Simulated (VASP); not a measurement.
# Zr3Ti2C5 (R-3m) in VASP: single point with PBE

Aim: the single point of Zr3Ti2C5 with PBE.

Program: VASP 6.6.1. These are calculated values, not measurements. Logs are shortened: lines on timing, memory, paths and dates and some standing lists are left out, and cuts for length are marked.

### 1 The cell of the first run

It takes space group R-3m (No. 166, trigonal). Conventional cell: a = 3.237 Å, b = 3.237 Å, c = 39.416 Å, α = 90.00°, β = 90.00°, γ = 120.00°. Within 3.4 Å of Zr (site symmetry 3m) lie 6 C at 2.32 Å and 3 Ti at 3.20 Å and 9 Zr at 3.24 to 3.33 Å. Zr (site symmetry -3m) has 6 C at 2.32 Å and 6 Ti at 3.20 Å and 6 Zr at 3.24 Å within 3.3 Å. Within 2.9 Å of Ti (site symmetry 3m) lie 6 C at 2.23 Å. C (site symmetry 3m) has 3 Ti at 2.23 Å and 3 Zr at 2.32 Å within 2.9 Å. Within 3.1 Å of C (site symmetry -3m) lie 6 Zr at 2.32 Å. C (site symmetry 3m) has 3 Ti at 2.23 Å and 3 Zr at 2.32 Å within 2.9 Å.

### 2 Single point, PBE

INCAR reads:

```
SYSTEM = Zr3Ti2C5
  PREC = Accurate
  ENCUT = 520
  EDIFF = 1E-6
  ISMEAR = 0
  SIGMA = 0.2
  LREAL = .False.
  LASPH = .True.
  NELM = 60
  ALGO = Normal
  ISIF = 2
  LWAVE = .False.
  LCHARG = .False.
  GGA = PE
  NBANDS = 51
```

KPOINTS reads:

```
Automatic mesh
0
Gamma
  8 8 8
  0 0 0
```

POSCAR reads:

```
Zr3Ti2C5
1.0
   -1.6182530104      2.8028964335      0.0000000000
   -3.2365060208      0.0000000000      0.0000000000
   -1.6182530104      0.9342988112     13.1385393287
Zr Ti C
3 2 5
Direct
    0.2983198792      0.2983198792      0.1050403623
    0.7016801208      0.7016801208      0.8949596377
    0.5000000000      0.5000000000      0.5000000000
    0.1008387559      0.1008387559      0.6974837324
    0.8991612441      0.8991612441      0.3025162676
    0.5966925026      0.5966925026      0.2099224922
    0.0000000000      0.0000000000      0.0000000000
    0.4033074974      0.4033074974      0.7900775078
    0.7983649756      0.7983649756      0.6049050733
    0.2016350244      0.2016350244      0.3950949267
```

Potentials or basis: VASP PAW PBE potentials, release 64 (Zr_sv, Ti_sv, C).

Launch:

```
> cat potpaw_PBE.64/Zr_sv/POTCAR potpaw_PBE.64/Ti_sv/POTCAR potpaw_PBE.64/C/POTCAR > POTCAR
> mpirun -np 1 vasp_std > vasp.out
```

OUTCAR:

```text
SYSTEM = Zr3Ti2C5
   PREC = Accurate
   ENCUT = 520
   EDIFF = 1E-6
   ISMEAR = 0
   LREAL = .False.
   LASPH = .True.
   NELM = 60
   ISIF = 2
   GGA = PE

 ion  position               nearest neighbor table
   1  0.298  0.298  0.105-   6 2.32   6 2.32   6 2.32   7 2.32   7 2.32   7 2.32   5 3.20   5 3.20
                             5 3.20   2 3.33   2 3.33   2 3.33
   2  0.702  0.702  0.895-   8 2.32   8 2.32   8 2.32   7 2.32   7 2.32   7 2.32   4 3.20   4 3.20
                             4 3.20   1 3.33   1 3.33   1 3.33
   3  0.500  0.500  0.500-  10 2.32   9 2.32   9 2.32  10 2.32   9 2.32  10 2.32   4 3.20   5 3.20
                             4 3.20   5 3.20   5 3.20   4 3.20
   4  0.101  0.101  0.697-   9 2.23   9 2.23   9 2.23   8 2.23   8 2.23   8 2.23   2 3.20   2 3.20
                             2 3.20   3 3.20   3 3.20   3 3.20
   5  0.899  0.899  0.303-  10 2.23  10 2.23  10 2.23   6 2.23   6 2.23   6 2.23   1 3.20   1 3.20
                             1 3.20   3 3.20   3 3.20   3 3.20
   6  0.597  0.597  0.210-   5 2.23   5 2.23   5 2.23   1 2.32   1 2.32   1 2.32
   7  0.000  0.000  0.000-   1 2.32   2 2.32   2 2.32   1 2.32   1 2.32   2 2.32
   8  0.403  0.403  0.790-   4 2.23   4 2.23   4 2.23   2 2.32   2 2.32   2 2.32
   9  0.798  0.798  0.605-   4 2.23   4 2.23   4 2.23   3 2.32   3 2.32   3 2.32
  10  0.202  0.202  0.395-   5 2.23   5 2.23   5 2.23   3 2.32   3 2.32   3 2.32

  LATTYP: Found a trigonal (rhomboedric) cell.
 ALAT       =    13.2707525320
 COS(alpha) =     0.9702606316

  Lattice vectors:

 A1 = (   0.0000000000,  -1.8685976223,  13.1385393287)
 A2 = (   1.6182530104,   0.9342988112,  13.1385393287)
 A3 = (  -1.6182530104,   0.9342988112,  13.1385393287)

Analysis of symmetry for initial positions (statically):
=====================================================================
 Subroutine PRICEL returns:
 Original cell was already a primitive cell.

 Routine SETGRP: Setting up the symmetry group for a
 trigonal (rhombohedral) supercell.

 Subroutine GETGRP returns: Found 12 space group operations
 (whereof 12 operations were pure point group operations)
 out of a pool of 12 trial point group operations.

The static configuration has the point symmetry D_3d.

Analysis of symmetry for dynamics (positions and initial velocities):
=====================================================================
 Subroutine PRICEL returns:
 Original cell was already a primitive cell.

 Routine SETGRP: Setting up the symmetry group for a
 trigonal (rhombohedral) supercell.

 Subroutine GETGRP returns: Found 12 space group operations
 (whereof 12 operations were pure point group operations)
 out of a pool of 12 trial point group operations.

The dynamic configuration has the point symmetry D_3d.

 Subroutine INISYM returns: Found 12 space group operations
 (whereof 12 operations are pure point group operations),
 and found     1 'primitive' translations

----------------------------------------------------------------------------------------

                                     Primitive cell

  volume of cell :     119.1875

  direct lattice vectors                    reciprocal lattice vectors
    -1.618253010  2.802896433  0.000000000     0.000000000  0.356773796 -0.025370654
    -3.236506021  0.000000000  0.000000000    -0.308975171 -0.178386898 -0.025370654
    -1.618253010  0.934298811 13.138539329     0.000000000  0.000000000  0.076111962

  length of vectors
     3.236506021  3.236506021 13.270752532     0.357674729  0.357674729  0.076111962

  position of ions in fractional coordinates (direct lattice)
     0.298319879  0.298319879  0.105040362
     0.701680121  0.701680121  0.894959638
     0.500000000  0.500000000  0.500000000
     0.100838756  0.100838756  0.697483732
     0.899161244  0.899161244  0.302516268
     0.596692503  0.596692503  0.209922492
     0.000000000  0.000000000  0.000000000
     0.403307497  0.403307497  0.790077508
     0.798364976  0.798364976  0.604905073
     0.201635024  0.201635024  0.395094927

  ion indices of the primitive-cell ions
   primitive index   ion index
                 1           1
                 2           2
                 3           3
                 4           4
                 5           5
                 6           6
                 7           7
                 8           8
                 9           9
                10          10

----------------------------------------------------------------------------------------

 KPOINTS: Automatic mesh

Automatic generation of k-mesh.
 Grid dimensions read from file:
 generate k-points for:    8    8    8

 Generating k-lattice:

  Cartesian coordinates                     Fractional coordinates (reciprocal lattice)
     0.000000000  0.044596724 -0.003171332     0.125000000  0.000000000  0.000000000
    -0.038621896 -0.022298362 -0.003171332    -0.000000000  0.125000000  0.000000000
     0.000000000  0.000000000  0.009513995     0.000000000  0.000000000  0.125000000

  Length of vectors
     0.044709341  0.044709341  0.009513995

  Shift w.r.t. Gamma in fractional coordinates (k-lattice)
     0.000000000  0.000000000  0.000000000

 Subroutine IBZKPT returns following result:
 ===========================================

 Found     65 irreducible k-points:

 Following reciprocal coordinates:
            Coordinates               Weight
  0.000000  0.000000  0.000000      1.000000
  0.125000  0.000000  0.000000      6.000000
  0.250000  0.000000  0.000000      6.000000
  0.375000  0.000000  0.000000      6.000000
  0.500000  0.000000  0.000000      3.000000
  0.125000  0.125000  0.000000      6.000000
[... 16 lines left out ...]
  0.250000  0.000000  0.125000      6.000000
  0.375000  0.000000  0.125000      6.000000
 [... further k-points ...]
   k-points           NKPTS =     65   k-points in BZ     NKDIM =     65   number of bands    NBANDS=     51
   number of dos      NEDOS =    301   number of ions     NIONS =     10
   total plane-waves  NPLWV =  57600
   dimension x,y,z NGX =    24 NGY =   24 NGZ =  100
   dimension x,y,z NGXF=    48 NGYF=   48 NGZF=  200
   ions per type =               3   2   5
   NGX,Y,Z   is equivalent  to a cutoff of  12.33, 12.33, 12.53 a.u.
   NGXF,Y,Z  is equivalent  to a cutoff of  24.66, 24.66, 25.05 a.u.
 SYSTEM =  Zr3Ti2C5
   PREC   = accura    normal or accurate (medium, high low for compatibility)
   ISTART =      0    job   : 0-new  1-cont  2-samecut
   ICHARG =      2    charge: 1-file 2-atom 10-const
   ISPIN  =      1    spin polarized calculation?
   LNONCOLLINEAR =      F non collinear calculations
   LSORBIT =      F    spin-orbit coupling
   LASPH  =      T    aspherical Exc in radial PAW
   ENCUT  =  520.0 eV  38.22 Ry    6.18 a.u.   6.02  6.02 24.67*2*pi/ulx,y,z
   NELM   =     60;   NELMIN=  2; NELMDL= -5     # of ELM steps
   EDIFF  = 0.1E-05   stopping-criterion for ELM
   LREAL  =      F    real-space projection
   EDIFFG = 0.1E-04   stopping-criterion for IOM
   NSW    =      0    number of steps for IOM
   IBRION =     -1    ionic relax: 0-MD 1-quasi-New 2-CG
   NFREE  =      0    steps in history (QN), initial steepest desc. (CG)
   ISIF   =      2    stress and relaxation
   ISYM   =      2    0-nonsym 1-usesym 2-fastsym
   POTIM  = 0.5000    time-step for ionic-motion
   TEBEG  =    0.0;   TEEND  =   0.0 temperature during run
   PSTRESS=    0.0 pullay stress
   NELECT =      80.0000    total number of electrons
   NUPDOWN=      -1.0000    fix difference up-down
   EMIN   =  10.00;   EMAX   =-10.00  energy-range for DOS
   EFERMI =   0.00;   METHOD = LEGACY
   ISMEAR =     0;   SIGMA  =   0.20  broadening in eV -4-tet -1-fermi 0-gaus
   EFERMI_NEDOS =   21; number of points for ismear=-14 and -15
   IALGO  =     38    algorithm
   IMIX   =      4    mixing-type and parameters
     AMIX     =   0.40;   BMIX     =  1.00
     AMIX_MAG =   1.60;   BMIX_MAG =  1.00
  volume/ion in A,a.u.               =      11.92        80.43
  Fermi-wavevector in a.u.,A,eV,Ry     =   1.433380  2.708695 27.954230  2.054578
  Thomas-Fermi vector in A             =   2.552904
   LORBIT       =      0    0 simple, 1 ext, 2 COOP (PROOUT), +10 PAW based schemes
   GGA     = PE    functional components
   LHFCALC =     F    Hartree Fock is set to
   AEXX    =    0.0000 exact exchange contribution
   IVDW    =     0    specifies the selected vdW correction
   LEPSILON=     F    determine dielectric tensor
   LRPA    =     F    only Hartree local field effects (RPA)
 non-spin polarized calculation
 Gauss-broadening in eV      SIGMA  =   0.20
  energy-cutoff  :      520.00
  volume of cell :      119.19
 maximum number of plane-waves:      3244
   NGX = 13   NGY = 13   NGZ = 49

 number of electron      80.0000003 magnetization

 Free energy of the ion-electron system (eV)
  ---------------------------------------------------
  ext. energy  EPLUGINS =         0.00000000
  ---------------------------------------------------
  free energy    TOTEN  =       -95.25986211 eV

  energy without entropy =      -95.22525125  energy(sigma->0) =      -95.24255668

 E-fermi :   9.4464     XC(G=0): -12.3032

 val. band max:        9.4437385828   @ k =  -0.1250   0.0000   0.1250
 cond. band min:       9.4574601259   @ k =  -0.1250   0.0000   0.2500
 fundamental gap:      0.0137215431
 Fermi energy:         9.4464426717

 k-point     1 :       0.0000    0.0000    0.0000
  band No.  band energies     occupation
      1     -47.2803      2.00000
      2     -47.2802      2.00000
      3     -38.5130      2.00000
      4     -38.5036      2.00000
      5     -38.4532      2.00000
      6     -23.5529      2.00000
[... 43 lines left out ...]
     50      11.8800      0.00000
     51      12.1578      0.00000

 k-point     2 :       0.1250    0.0000    0.0000
  band No.  band energies     occupation
      1     -47.2768      2.00000
      2     -47.2767      2.00000
      3     -38.4994      2.00000
      4     -38.4883      2.00000
      5     -38.4413      2.00000
      6     -23.5465      2.00000
[... 43 lines left out ...]
     50      12.5194      0.00000
     51      12.7211      0.00000

 k-point     3 :       0.2500    0.0000    0.0000
  band No.  band energies     occupation
      1     -47.2683      2.00000
      2     -47.2683      2.00000
      3     -38.4663      2.00000
      4     -38.4506      2.00000
      5     -38.4129      2.00000
      6     -23.5319      2.00000
[... 43 lines left out ...]
     50      12.8608      0.00000
     51      13.2128      0.00000
[... 1027 lines left out ...]
 k-point    23 :       0.2500    0.0000    0.1250
  band No.  band energies     occupation
      1     -47.2683      2.00000
      2     -47.2683      2.00000
      3     -38.4663      2.00000
      4     -38.4506      2.00000
      5     -38.4129      2.00000
      6     -23.5319      2.00000
[... 43 lines left out ...]
     50      12.8236      0.00000
     51      13.2528      0.00000

 k-point    24 :       0.3750    0.0000    0.1250
  band No.  band energies     occupation
      1     -47.2599      2.00000
      2     -47.2599      2.00000
      3     -38.4330      2.00000
      4     -38.4108      2.00000
      5     -38.3861      2.00000
      6     -23.6036      2.00000
[... 43 lines left out ...]
     50      13.4198      0.00000
     51      13.7176      0.00000

 [... further k-points ...]

------------------------ aborting loop because EDIFF is reached ----------------------------------------

  FORCE on cell =-STRESS in cart. coord.  units (eV):
  Direction    XX          YY          ZZ          XY          YZ          ZX
  --------------------------------------------------------------------------------------
  -------------------------------------------------------------------------------------
  Total        0.2940215      0.2940215      0.0008784      0.0000000      0.0000000      0.0000000
  in kB        3.9523843      3.9523843      0.0118081      0.0000000      0.0000000      0.0000000
  external PRESSURE =       2.6388589 kB  Pullay stress =       0.0000000 kB

 VOLUME and BASIS-vectors are now :
 -----------------------------------------------------------------------------
  energy-cutoff  :      520.00
  volume of cell :      119.19
      direct lattice vectors                 reciprocal lattice vectors
    -1.618253010  2.802896433  0.000000000     0.000000000  0.356773796 -0.025370654
    -3.236506021  0.000000000  0.000000000    -0.308975171 -0.178386898 -0.025370654
    -1.618253010  0.934298811 13.138539329     0.000000000  0.000000000  0.076111962

 POSITION                                       TOTAL-FORCE (eV/Angst)
 -----------------------------------------------------------------------------------
     -1.61825      0.93430      1.38008         0.000000     -0.000000     -0.000502
     -4.85476      2.80290     11.75846        -0.000000      0.000000      0.000502
     -3.23651      1.86860      6.56927         0.000000     -0.000000      0.000000
     -1.61825      0.93430      9.16392         0.000000     -0.000000     -0.005759
     -4.85476      2.80290      3.97462         0.000000      0.000000      0.005759
     -3.23651      1.86860      2.75807        -0.000000      0.000000      0.005414
      0.00000      0.00000      0.00000         0.000000      0.000000      0.000000
     -3.23651      1.86860     10.38046         0.000000     -0.000000     -0.005414
     -4.85476      2.80290      7.94757         0.000000      0.000000      0.010575
     -1.61825      0.93430      5.19097        -0.000000     -0.000000     -0.010575
 -----------------------------------------------------------------------------------
    total drift:                               -0.000000     -0.000000      0.000000

  FREE ENERGIE OF THE ION-ELECTRON SYSTEM (eV)
  ---------------------------------------------------
  free  energy   TOTEN  =       -95.2598621130 eV

  energy  without entropy=      -95.2252512461  energy(sigma->0) =      -95.24255668
```

It took 8.1 min on 1 thread of Intel Xeon 8259CL, shared host; peak memory 0.45 GiB.

What came out:

- Free energy: -95.2599 eV
- Pressure: 0.3 GPa
- Largest force: 0.011 eV/Å
- Band gap on the k mesh: zero (bands 40 and 41 overlap by 1.24 eV)

Forces on the atoms (eV/Å):
```
Zr   0.000  0.000 -0.001
Zr   0.000  0.000  0.001
Zr   0.000  0.000  0.000
Ti   0.000  0.000 -0.006
Ti   0.000  0.000  0.006
C    0.000  0.000  0.005
C    0.000  0.000  0.000
C    0.000  0.000 -0.005
C    0.000  0.000  0.011
C    0.000  0.000 -0.011
```

Stress tensor (GPa, compression positive):
```
0.40 0.00 0.00
0.00 0.40 0.00
0.00 0.00 0.00
```

Levels at points of the mesh, in eV from the Fermi level:
```tsv
k point	band 38	band 39	band 40	band 41	band 42	band 43
(0.00, 0.00, 0.00)	0.84	0.84	0.93	1.19	1.19	1.27
(0.50, 0.00, 0.00)	-1.83	-0.56	-0.42	0.28	0.35	1.92
(0.50, 0.50, 0.00)	-1.46	-1.27	-0.02	0.07	0.95	1.19
(0.00, 0.00, 0.50)	-0.03	0.04	0.04	1.04	1.04	1.22
```
